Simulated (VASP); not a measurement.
Here is a VASP 6.6.1 calculation.

INCAR

```
PREC = Accurate
ENCUT = 500
EDIFF = 1E-6
ISMEAR = 0
SIGMA = 0.15
LREAL = F
LASPH = T
NELM = 120
ALGO = Normal
ISIF = 2
LWAVE = F
LCHARG = F
GGA = PE
NBANDS = 16
GGA_COMPAT = F
```

KPOINTS

```
regular mesh
0
Gamma
  5 4 4
```

The input POSCAR:

```
MoH3
1.0
    2.6301706031      0.2609758002     -0.4081187384
   -0.1394605776      3.5713292143      0.5526407236
   -1.9026295084     -0.7682081240      3.7407261556
H Mo
3 1
Direct
    0.5000000000      0.5000000000      0.0000000000
    0.0000000000      0.5000000000      0.0000000000
    0.0000000000      0.0000000000      0.5000000000
    0.0000000000      0.5000000000      0.5000000000
```

Potentials or basis: VASP PAW PBE potentials, release 64 (H, Mo_sv).

The run is started by

```bash
$ cat potpaw_PBE.64/H/POTCAR potpaw_PBE.64/Mo_sv/POTCAR > POTCAR
$ mpirun -np 1 vasp_std > vasp.out
```

Problem. What does it give for the pressure?

Solution. -0.2 GPa.

Problem. Predict the band gap on the k mesh.

Solution. Zero (an odd number of electrons rules out a gap without spin polarisation).

Stress tensor (GPa, compression positive):
```
-0.72 -0.08  0.10
-0.08 -0.48  0.02
 0.10  0.02  0.47
```

Caveat: the k points lie up to 0.48 Å⁻¹ apart, too coarse for converged energies and pressures of a metal; an odd number of electrons without spin polarisation forces a metal; a magnetic or distorted state may lie lower.

Time and hardware: the PBE single point behind this (4 atoms in its input) took 14 s on one MPI rank of Intel Xeon 8481C. The host was shared with other jobs, which can slow a run.
